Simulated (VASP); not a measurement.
Set up this calculation in VASP 6.6.1, as the native input.

* Task: single point
* Functional: r2SCAN
* Potentials or basis: VASP PAW PBE potentials, release 64 (Ti_sv)
* Cutoff: 550 eV
* k mesh: 10 × 10 × 10
* Occupations: gaussian, width 0.15 eV
* Spin: no spin polarisation
* Dipole correction: no
* Further INCAR settings: ALGO = Normal; EDIFF = 1e-06; NBANDS = 58

Crystal: Ti.

```
Ti
1.0
     4.06000   -4.06000    0.00000
     4.06000    0.00000    4.06000
     0.00000   -4.06000    4.06000
Ti
8
Direct
  0.50000 0.03657 0.96343
  0.50000 0.00000 0.50000
  0.50000 0.50000 0.00000
  0.50000 0.50000 0.50000
  0.00000 0.00000 0.00000
  0.00000 0.00000 0.50000
  0.00000 0.50000 0.00000
  0.00000 0.50000 0.50000
```

This cell differs from its parent crystal: atom 1 (Ti) moved +0.210 Å along Cartesian [1 1 0].

These files were run (other wordings do the same):

POSCAR

```
Ti
1.0
    4.0600000000     -4.0600000000      0.0000000000
    4.0600000000      0.0000000000      4.0600000000
    0.0000000000     -4.0600000000      4.0600000000
Ti
8
Direct
    0.5000000000      0.0365744887     -0.0365744887
    0.5000000000      0.0000000000      0.5000000000
    0.5000000000      0.5000000000      0.0000000000
    0.5000000000      0.5000000000      0.5000000000
    0.0000000000      0.0000000000      0.0000000000
    0.0000000000      0.0000000000      0.5000000000
    0.0000000000      0.5000000000      0.0000000000
    0.0000000000      0.5000000000      0.5000000000
```

INCAR.step1

```
SYSTEM = Ti
  PREC = Accurate
  ENCUT = 550
  ISMEAR = 0
  SIGMA = 0.15
  LREAL = .False.
  LASPH = .True.
  NELM = 120
  NBANDS = 58
  GGA = PE
  ALGO = Normal
  EDIFF = 1E-5
  LWAVE = .True.
  LCHARG = .False.
  GGA_COMPAT = .False.
  KPAR = 4
```

INCAR.step2

```
SYSTEM = Ti
  PREC = Accurate
  ENCUT = 550
  EDIFF = 1E-6
  ISMEAR = 0
  SIGMA = 0.15
  LREAL = .False.
  LASPH = .True.
  NELM = 120
  ALGO = Normal
  ISIF = 2
  LWAVE = .False.
  LCHARG = .True.
  METAGGA = R2SCAN
  LMIXTAU = .True.
  LVHAR = .True.
  NBANDS = 58
  ISTART = 1
  GGA_COMPAT = .False.
  KPAR = 4
```

KPOINTS

```
Automatic mesh
0
Gamma
  10 10 10
  0 0 0
```

Potentials or basis: VASP PAW PBE potentials, release 64 (Ti_sv).

Run with:

```bash
$ cat potpaw_PBE.64/Ti_sv/POTCAR > POTCAR
$ cp INCAR.step1 INCAR
$ mpirun -np 4 vasp_std > vasp.out
$ cp INCAR.step2 INCAR
$ mpirun -np 4 vasp_std > vasp.out
```

Results of the run:

The pressure is 5.2 GPa. The largest force is 1.123 eV/Å and the band gap on the k mesh is zero (bands 48 and 49 overlap by 1.32 eV).

Caveat: the cell differs from its parent crystal (atom 1 (Ti) moved +0.210 Å along Cartesian [1 1 0]); the cell stands under pressure; the PAW data sets were made with another functional, which shifts forces and pressure a little.

Wall time 22 min on 4 MPI ranks on Intel(R) Xeon(R) 6975P-C (Granite Rapids), on a shared host, peak memory 1 GiB a rank.
